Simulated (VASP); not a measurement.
# WS2 (P6_3/mmc) in VASP: further runs

Aim: see how the results for WS2 move with the level of theory and the settings. Levels: PBE+D3(BJ), PBE, revPBE. Tasks: single point.

All numbers are computed with VASP 6.6.1; they aren't measurements. Logs are shortened: lines on timing, memory, paths and dates and some standing lists are left out, and cuts for length are marked.

## 1. The cell of the first run

Symmetry: P6_3/mmc, No. 194, hexagonal system. The conventional cell has a = 3.169 Å, b = 3.169 Å, c = 12.584 Å, α = 90.00°, β = 90.00°, γ = 120.00°. Within 3.2 Å of W (site symmetry -6m2) lie 6 S at 2.41 Å and 6 W at 3.17 Å. S (site symmetry 3m) has 3 W at 2.41 Å and 7 S at 3.15 to 3.17 Å within 3.2 Å.

## 2. Single point, PBE+D3(BJ), collinear spin

Input file INCAR:

```
SYSTEM = WS2
PREC = Accurate
ENCUT = 500
EDIFF = 1E-6
ISMEAR = 0
SIGMA = 0.05
LREAL = .FALSE.
LASPH = .TRUE.
NELM = 200
ALGO = Normal
ISIF = 2
LWAVE = .FALSE.
LCHARG = .FALSE.
ISPIN = 2
MAGMOM = 2 -2 0 0 0 0
LORBIT = 11
LMAXMIX = 4
GGA = PE
IVDW = 12
NBANDS = 39
GGA_COMPAT = .FALSE.
```

Input file KPOINTS:

```
regular mesh
0
G
  8 8 2
  0 0 0
```

Input file POSCAR:

```
WS2
1.0
    3.1694215371      0.0000000001      0.0000000000
   -1.5847107686      2.7447995663      0.0000000000
    0.0000000000      0.0000000000     12.5835761080
W S
2 4
Direct
    0.3333333333      0.6666666667      0.2500000000
    0.6666666667      0.3333333333      0.7500000000
    0.3333333333      0.6666666667      0.6249776119
    0.6666666667      0.3333333333      0.1249777138
    0.3333333333      0.6666666667      0.8750223881
    0.6666666667      0.3333333333      0.3750222862
```

Potentials or basis: VASP PAW PBE potentials, release 64 (W_sv, S).

Run with:

```console
$ cat potpaw_PBE.64/W_sv/POTCAR potpaw_PBE.64/S/POTCAR > POTCAR
$ mpirun -np 1 vasp_std > vasp.out
```

OUTCAR:

```text
SYSTEM = WS2
   PREC = Accurate
   ENCUT = 500
   EDIFF = 1E-6
   ISMEAR = 0
   LREAL = .FALSE.
   LASPH = .TRUE.
   NELM = 200
   ISIF = 2
   ISPIN = 2
   LORBIT = 11
   GGA = PE
   IVDW = 12
 IVDW          = 12

 ion  position               nearest neighbor table
   1  0.333  0.667  0.250-   4 2.41   6 2.41   4 2.41   6 2.41   4 2.41   6 2.41
   2  0.667  0.333  0.750-   3 2.41   5 2.41   3 2.41   5 2.41   3 2.41   5 2.41
   3  0.333  0.667  0.625-   2 2.41   2 2.41   2 2.41
   4  0.667  0.333  0.125-   1 2.41   1 2.41   1 2.41
   5  0.333  0.667  0.875-   2 2.41   2 2.41   2 2.41
   6  0.667  0.333  0.375-   1 2.41   1 2.41   1 2.41

  LATTYP: Found a hexagonal cell.
 ALAT       =     3.1694215371
 C/A-ratio  =     3.9703068717

  Lattice vectors:

 A1 = (   3.1694215371,   0.0000000001,   0.0000000000)
 A2 = (  -1.5847107686,   2.7447995663,   0.0000000000)
 A3 = (   0.0000000000,   0.0000000000,  12.5835761080)

Analysis of symmetry for initial positions (statically):
=====================================================================
 Subroutine PRICEL returns:
 Original cell was already a primitive cell.

 Routine SETGRP: Setting up the symmetry group for a
 hexagonal supercell.

 Subroutine GETGRP returns: Found 24 space group operations
 (whereof 12 operations were pure point group operations)
 out of a pool of 24 trial point group operations.

The static configuration has the point symmetry D_3d.
 The point group associated with its full space group is D_6h.

Analysis of symmetry for dynamics (positions and initial velocities):
=====================================================================
 Subroutine PRICEL returns:
 Original cell was already a primitive cell.

 Routine SETGRP: Setting up the symmetry group for a
 hexagonal supercell.

 Subroutine GETGRP returns: Found 24 space group operations
 (whereof 12 operations were pure point group operations)
 out of a pool of 24 trial point group operations.

The dynamic configuration has the point symmetry D_3d.
 The point group associated with its full space group is D_6h.

Analysis of structural, dynamic, and magnetic symmetry:
=====================================================================
 Subroutine PRICEL returns:
 Original cell was already a primitive cell.

 Routine SETGRP: Setting up the symmetry group for a
 hexagonal supercell.

 Subroutine GETGRP returns: Found 24 space group operations
 (whereof 12 operations were pure point group operations)
 out of a pool of 24 trial point group operations.

The overall configuration has the point symmetry D_3d.
 The point group associated with its full space group is D_6h.

 Subroutine INISYM returns: Found 24 space group operations
 (whereof 12 operations are pure point group operations),
 and found     1 'primitive' translations

----------------------------------------------------------------------------------------

                                     Primitive cell

  volume of cell :     109.4699

  direct lattice vectors                    reciprocal lattice vectors
     3.169421537  0.000000000  0.000000000     0.315514989  0.182162664  0.000000000
    -1.584710769  2.744799566  0.000000000    -0.000000000  0.364325327  0.000000000
     0.000000000  0.000000000 12.583576108     0.000000000  0.000000000  0.079468665

  length of vectors
     3.169421537  3.169421537 12.583576108     0.364325327  0.364325327  0.079468665

  position of ions in fractional coordinates (direct lattice)
     0.333333333  0.666666667  0.250000000
     0.666666667  0.333333333  0.750000000
     0.333333333  0.666666667  0.624977612
     0.666666667  0.333333333  0.124977714
     0.333333333  0.666666667  0.875022388
     0.666666667  0.333333333  0.375022286

  ion indices of the primitive-cell ions
   primitive index   ion index
                 1           1
                 2           2
                 3           3
                 4           4
                 5           5
                 6           6

----------------------------------------------------------------------------------------

 KPOINTS: regular mesh

Automatic generation of k-mesh.
 Grid dimensions read from file:
 generate k-points for:    8    8    2

 Generating k-lattice:

  Cartesian coordinates                     Fractional coordinates (reciprocal lattice)
     0.039439374  0.022770333  0.000000000     0.125000000  0.000000000  0.000000000
    -0.000000000  0.045540666  0.000000000     0.000000000  0.125000000  0.000000000
     0.000000000  0.000000000  0.039734333     0.000000000  0.000000000  0.500000000

  Length of vectors
     0.045540666  0.045540666  0.039734333

  Shift w.r.t. Gamma in fractional coordinates (k-lattice)
     0.000000000  0.000000000  0.000000000

 Subroutine IBZKPT returns following result:
 ===========================================

 Found     20 irreducible k-points:

 Following reciprocal coordinates:
            Coordinates               Weight
  0.000000  0.000000  0.000000      1.000000
  0.125000  0.000000  0.000000      6.000000
  0.250000  0.000000  0.000000      6.000000
  0.375000  0.000000  0.000000      6.000000
  0.500000  0.000000  0.000000      3.000000
  0.125000  0.125000  0.000000      6.000000
[... 12 lines left out ...]
  0.250000  0.250000  0.500000      6.000000
  0.375000  0.250000  0.500000      6.000000
   k-points           NKPTS =     20   k-points in BZ     NKDIM =     20   number of bands    NBANDS=     39
   number of dos      NEDOS =    301   number of ions     NIONS =      6
   total plane-waves  NPLWV =  55296
   dimension x,y,z NGX =    24 NGY =   24 NGZ =   96
   dimension x,y,z NGXF=    48 NGYF=   48 NGZF=  192
   ions per type =               2   4
   NGX,Y,Z   is equivalent  to a cutoff of  12.59, 12.59, 12.68 a.u.
   NGXF,Y,Z  is equivalent  to a cutoff of  25.18, 25.18, 25.37 a.u.
 SYSTEM =  WS2
   PREC   = accura    normal or accurate (medium, high low for compatibility)
   ISTART =      0    job   : 0-new  1-cont  2-samecut
   ICHARG =      2    charge: 1-file 2-atom 10-const
   ISPIN  =      2    spin polarized calculation?
   LNONCOLLINEAR =      F non collinear calculations
   LSORBIT =      F    spin-orbit coupling
   LASPH  =      T    aspherical Exc in radial PAW
   ENCUT  =  500.0 eV  36.75 Ry    6.06 a.u.   5.78  5.78 22.94*2*pi/ulx,y,z
   NELM   =    200;   NELMIN=  2; NELMDL= -5     # of ELM steps
   EDIFF  = 0.1E-05   stopping-criterion for ELM
   LREAL  =      F    real-space projection
   EDIFFG = 0.1E-04   stopping-criterion for IOM
   NSW    =      0    number of steps for IOM
   IBRION =     -1    ionic relax: 0-MD 1-quasi-New 2-CG
   NFREE  =      0    steps in history (QN), initial steepest desc. (CG)
   ISIF   =      2    stress and relaxation
   ISYM   =      2    0-nonsym 1-usesym 2-fastsym
   POTIM  = 0.5000    time-step for ionic-motion
   TEBEG  =    0.0;   TEEND  =   0.0 temperature during run
   PSTRESS=    0.0 pullay stress
   NELECT =      52.0000    total number of electrons
   NUPDOWN=      -1.0000    fix difference up-down
   EMIN   =  10.00;   EMAX   =-10.00  energy-range for DOS
   EFERMI =   0.00;   METHOD = LEGACY
   ISMEAR =     0;   SIGMA  =   0.05  broadening in eV -4-tet -1-fermi 0-gaus
   EFERMI_NEDOS =   21; number of points for ismear=-14 and -15
   IALGO  =     38    algorithm
   IMIX   =      4    mixing-type and parameters
     AMIX     =   0.40;   BMIX     =  1.00
     AMIX_MAG =   1.60;   BMIX_MAG =  1.00
  volume/ion in A,a.u.               =      18.24       123.12
  Fermi-wavevector in a.u.,A,eV,Ry     =   1.277353  2.413848 22.199694  1.631631
  Thomas-Fermi vector in A             =   2.409958
   LORBIT       =     11    0 simple, 1 ext, 2 COOP (PROOUT), +10 PAW based schemes
   GGA     = PE    functional components
   LHFCALC =     F    Hartree Fock is set to
   AEXX    =    0.0000 exact exchange contribution
   IVDW    =    12    specifies the selected vdW correction
   LEPSILON=     F    determine dielectric tensor
   LRPA    =     F    only Hartree local field effects (RPA)
 spin polarized calculation
 Gauss-broadening in eV      SIGMA  =   0.05
  energy-cutoff  :      500.00
  volume of cell :      109.47
 maximum number of plane-waves:      2796
 NGX is ok and might be reduce to    24

 number of electron      52.0000002 magnetization      -0.0000000

 Free energy of the ion-electron system (eV)
  ---------------------------------------------------
  ext. energy  EPLUGINS =         0.00000000
  ---------------------------------------------------
  free energy    TOTEN  =       -47.28435212 eV

  energy without entropy =      -47.28435212  energy(sigma->0) =      -47.28435212

 E-fermi :   7.2718     XC(G=0): -10.7713

 val. band max:        7.0502100466   @ k =   0.0000   0.0000   0.0000
 cond. band min:       8.2918896935   @ k =   0.2500   0.1250   0.0000
 fundamental gap:      1.2416796469
 Fermi energy:         7.2717755211

 spin component 1

 k-point     1 :       0.0000    0.0000    0.0000
  band No.  band energies     occupation
      1     -67.5122      1.00000
      2     -67.5120      1.00000
      3     -31.7561      1.00000
      4     -31.7559      1.00000
      5     -31.5936      1.00000
      6     -31.5936      1.00000
[... 30 lines left out ...]
     37      14.9968      0.00000
     38      15.3391      0.00000

 k-point     2 :       0.1250    0.0000    0.0000
  band No.  band energies     occupation
      1     -67.5096      1.00000
      2     -67.5094      1.00000
      3     -31.7468      1.00000
      4     -31.7466      1.00000
      5     -31.6454      1.00000
      6     -31.6452      1.00000
[... 30 lines left out ...]
     37      15.3983      0.00000
     38      15.8354      0.00000
[... 695 lines left out ...]
     37      14.7040      0.00000
     38      14.7041      0.00000

 k-point    20 :       0.3750    0.2500    0.5000
  band No.  band energies     occupation
      1     -67.4926      1.00000
      2     -67.4925      1.00000
      3     -31.8787      1.00000
      4     -31.8785      1.00000
      5     -31.7809      1.00000
      6     -31.7808      1.00000
[... 30 lines left out ...]
     37      14.2572      0.00000
     38      14.2574      0.00000
 Fermi energy:         7.2717755211

 spin component 2

 k-point     1 :       0.0000    0.0000    0.0000
  band No.  band energies     occupation
      1     -67.5122      1.00000
      2     -67.5120      1.00000
      3     -31.7561      1.00000
      4     -31.7560      1.00000
      5     -31.5936      1.00000
      6     -31.5936      1.00000
[... 30 lines left out ...]
     37      14.9968      0.00000
     38      15.3391      0.00000

 k-point     2 :       0.1250    0.0000    0.0000
  band No.  band energies     occupation
      1     -67.5096      1.00000
      2     -67.5094      1.00000
      3     -31.7467      1.00000
      4     -31.7466      1.00000
      5     -31.6454      1.00000
      6     -31.6453      1.00000
[... 30 lines left out ...]
     37      15.3983      0.00000
     38      15.8354      0.00000
[... 695 lines left out ...]
     37      14.7040      0.00000
     38      14.7041      0.00000

 k-point    20 :       0.3750    0.2500    0.5000
  band No.  band energies     occupation
      1     -67.4926      1.00000
      2     -67.4925      1.00000
      3     -31.8786      1.00000
      4     -31.8785      1.00000
      5     -31.7809      1.00000
      6     -31.7808      1.00000
[... 30 lines left out ...]
     37      14.2573      0.00000
     38      14.2573      0.00000
 [bands above 38 left out]

------------------------ aborting loop because EDIFF is reached ----------------------------------------

 Edisp (eV)   -2.48616

 E8    (eV) :    -1.0442

  FORCE on cell =-STRESS in cart. coord.  units (eV):
  Direction    XX          YY          ZZ          XY          YZ          ZX
  --------------------------------------------------------------------------------------
  -------------------------------------------------------------------------------------
  Total      -1.14375    -1.14375    -1.18300    -0.00000     0.00000    -0.00000
  in kB     -16.73971   -16.73971   -17.31415    -0.00000     0.00000    -0.00000
  external pressure =      -16.93 kB  Pullay stress =        0.00 kB

 VOLUME and BASIS-vectors are now :
 -----------------------------------------------------------------------------
  energy-cutoff  :      500.00
  volume of cell :      109.47
      direct lattice vectors                 reciprocal lattice vectors
     3.169421537  0.000000000  0.000000000     0.315514989  0.182162664  0.000000000
    -1.584710769  2.744799566  0.000000000    -0.000000000  0.364325327  0.000000000
     0.000000000  0.000000000 12.583576108     0.000000000  0.000000000  0.079468665

 POSITION                                       TOTAL-FORCE (eV/Angst)
 -----------------------------------------------------------------------------------
     -0.00000      1.82987      3.14589         0.000000      0.000000      0.000000
      1.58471      0.91493      9.43768        -0.000000      0.000000      0.000000
     -0.00000      1.82987      7.86445         0.000000     -0.000000     -0.006878
      1.58471      0.91493      1.57267        -0.000000      0.000000     -0.006878
     -0.00000      1.82987     11.01091         0.000000     -0.000000      0.006878
      1.58471      0.91493      4.71912        -0.000000      0.000000      0.006878
 -----------------------------------------------------------------------------------
    total drift:                               -0.000000      0.000000     -0.000000

  FREE ENERGIE OF THE ION-ELECTRON SYSTEM (eV)
  ---------------------------------------------------
  free  energy   TOTEN  =       -49.7705113572 eV

  energy  without entropy=      -49.7705113572  energy(sigma->0) =      -49.77051136

 total charge

# of ion       s       p       d       tot
------------------------------------------
    1        2.319   6.326   3.372  12.018
    2        2.319   6.326   3.372  12.018
    3        1.359   2.363   0.000   3.722
    4        1.359   2.363   0.000   3.722
    5        1.359   2.363   0.000   3.722
    6        1.359   2.363   0.000   3.722
--------------------------------------------------
tot         10.077  22.103   6.745  38.925

 magnetization (x)

# of ion       s       p       d       tot
------------------------------------------
    1       -0.000  -0.000  -0.000  -0.000
    2        0.000   0.000   0.000   0.000
    3        0.000   0.000   0.000   0.000
    4       -0.000  -0.000   0.000  -0.000
    5        0.000   0.000   0.000   0.000
    6       -0.000  -0.000   0.000  -0.000
--------------------------------------------------
tot          0.000   0.000   0.000   0.000
```

Wall time 6 min (1 thread of Oxide Virtual Turin-like, shared host); peak memory 0.3 GiB.

Results:

| Quantity | Value |
| --- | --- |
| Free energy | -49.7705 eV |
| Pressure | -1.7 GPa |
| Largest force | 0.007 eV/Å |
| Band gap on the k mesh | 1.24 eV (least direct gap 2.24 eV) |
| Net moment | 0.00 μB per cell |
| Valence electrons inside the program's atomic spheres | W 12.02; S 3.72 |
| Dispersion energy per atom | -0.414 eV |

Forces in eV/Å, atoms in the order of the input:
```
W    0.000  0.000  0.000
W    0.000  0.000  0.000
S    0.000  0.000 -0.007
S    0.000  0.000 -0.007
S    0.000  0.000  0.007
S    0.000  0.000  0.007
```

Levels at points of the mesh, in eV from the valence-band top:
Spin up:
```csv
k point,band 24,band 25,band 26,band 27,band 28,band 29
"(0.00, 0.00, 0.00)",-1.59,-1.08,0.00,2.35,2.35,2.36
"(0.50, 0.00, 0.00)",-1.73,-1.60,-1.45,2.34,2.38,2.66
"(0.00, 0.00, 0.50)",-2.14,-0.31,-0.31,2.35,2.35,2.35
"(0.50, 0.00, 0.50)",-1.81,-1.51,-1.51,2.36,2.36,2.80
```
Spin down:
| k point | band 22 | band 23 | band 24 | band 25 | band 26 | band 27 | band 28 | band 29 | band 30 | band 31 |
| --- | --- | --- | --- | --- | --- | --- | --- | --- | --- | --- |
| (0.00, 0.00, 0.00) | -2.12 | -2.12 | -1.59 | -1.08 | 0.00 | 2.35 | 2.35 | 2.36 | 2.36 | 2.42 |
| (0.50, 0.00, 0.00) | -2.68 | -1.88 | -1.73 | -1.60 | -1.45 | 2.34 | 2.38 | 2.66 | 2.90 | 3.20 |
| (0.00, 0.00, 0.50) | -2.14 | -2.14 | -2.14 | -0.31 | -0.31 | 2.35 | 2.35 | 2.35 | 2.35 | 2.50 |
| (0.50, 0.00, 0.50) | -2.78 | -1.81 | -1.81 | -1.51 | -1.51 | 2.36 | 2.36 | 2.80 | 2.80 | 3.49 |

Caveat: spin-orbit coupling is left out, which moves the levels of the heavy elements.

## 3. Single point, PBE, collinear spin

Input file INCAR:

```
  PREC = Accurate
  ENCUT = 500
  EDIFF = 1E-6
  ISMEAR = 0
  SIGMA = 0.05
  LREAL = False
  LASPH = True
  NELM = 200
  ALGO = Normal
  ISIF = 2
  LWAVE = False
  LCHARG = True
  ISPIN = 2
  MAGMOM = 2 -2 0 0 0 0
  LORBIT = 11
  LMAXMIX = 4
  GGA = PE
  LELF = True
  LVHAR = True
  NBANDS = 39
  GGA_COMPAT = False
```

Input file KPOINTS:

```
regular mesh
0
Gamma
  8 8 2
```

POSCAR is that of step 2.

Potentials or basis: VASP PAW PBE potentials, release 64 (W_sv, S).

Run with:

```console
$ cat potpaw_PBE.64/W_sv/POTCAR potpaw_PBE.64/S/POTCAR > POTCAR
$ mpirun -np 1 vasp_std > vasp.out
```

It took 5.4 min on 1 thread of Oxide Virtual Turin-like, shared host; peak memory 0.29 GiB.

It converged, with:

| Property | Result |
| --- | --- |
| Free energy | -47.2844 eV |
| Pressure | 2.1 GPa |
| Band gap on the k mesh | 1.24 eV (least direct gap 2.24 eV) |
| Net moment | 0.00 μB per cell |
| Valence electrons inside the program's atomic spheres | W 12.02; S 3.72 |

Levels at points of the mesh, in eV from the valence-band top:
Spin up:
```
           k point  band 22  band 23  band 24  band 25  band 26  band 27  band 28  band 29  band 30  band 31
(0.00, 0.00, 0.00)    -2.12    -2.12    -1.59    -1.08     0.00     2.35     2.35     2.36     2.36     2.42
(0.50, 0.00, 0.00)    -2.68    -1.88    -1.73    -1.60    -1.45     2.34     2.38     2.66     2.90     3.20
(0.00, 0.00, 0.50)    -2.14    -2.14    -2.14    -0.31    -0.31     2.35     2.35     2.35     2.35     2.50
(0.50, 0.00, 0.50)    -2.78    -1.81    -1.81    -1.51    -1.51     2.36     2.36     2.80     2.80     3.49
```
Spin down:
```csv
k point,band 23,band 24,band 25,band 26,band 27,band 28,band 29,band 30
"(0.00, 0.00, 0.00)",-2.12,-1.59,-1.08,0.00,2.35,2.35,2.36,2.36
"(0.50, 0.00, 0.00)",-1.88,-1.73,-1.60,-1.45,2.34,2.38,2.66,2.90
"(0.00, 0.00, 0.50)",-2.14,-2.14,-0.31,-0.31,2.35,2.35,2.35,2.35
"(0.50, 0.00, 0.50)",-1.81,-1.81,-1.51,-1.51,2.36,2.36,2.80,2.80
```

Caveat: spin-orbit coupling is left out, which moves the levels of the heavy elements; this functional lacks dispersion, which binds layers or chains, so the pressure and a relaxed spacing across them are unreliable. A k mesh can miss the band edges.

(Continued in part 2 of 2.)
